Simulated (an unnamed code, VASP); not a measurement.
# One calculation of SnO, two programs

```
Sn O
1.0
     4.01159   -0.00002    0.00000
     0.00001    3.82056    0.00000
     0.00000    0.00000   30.63492
Sn O
2 2
Direct
  0.75000 0.25000 0.46248
  0.25000 0.75000 0.53752
  0.25000 0.25000 0.49845
  0.75000 0.75000 0.50155
```

Change from the starting cell: strain along x +0.050, atoms relaxed.

Alike in both runs: functional PBE; dispersion D3(BJ); k mesh 6 × 6 × 1; occupations gaussian, width 0.02 eV; no spin polarisation.

The unnamed code relaxed the structure, and its values are those at the end. VASP's run is a single point on that final structure, the one shown.

|  | VASP | unnamed code |
| --- | --- | --- |
| version | VASP 6.6.1 | unnamed code |
| potentials or method | VASP PAW PBE potentials, release 64 (Sn_d, O) | scalar-relativistic, plane waves, PAW |
| plane-wave cutoff (eV) | 520 | 420 |
| valence electrons in the cell | 40 | 40 |

```csv
,VASP,unnamed code,unnamed code less VASP
gap on the k mesh at the Fermi level (eV),2.73,2.79,+0.057
least direct gap on the mesh (eV),2.77,2.83,+0.055
rms of the force components (eV/Å),0.032,0.000,-0.0320
```

The unnamed code's warnings: stress scf threshold loose, structure snapped to symmetry, xc potential rough in thin density.

Run times:

- unnamed code: 23 s of wall time on 2 threads of an Intel Xeon 6975P-C (Granite Rapids), started by `dft run input.yaml --threads 2 --pin off --max-ram 5120MiB --backend cpu --events-out ev --progress --plain --runs-dir out`.

Each run was timed once on a shared host, so it is rough. The unnamed code's time covers its whole relaxation, of 5 steps. The unnamed code was a development build.
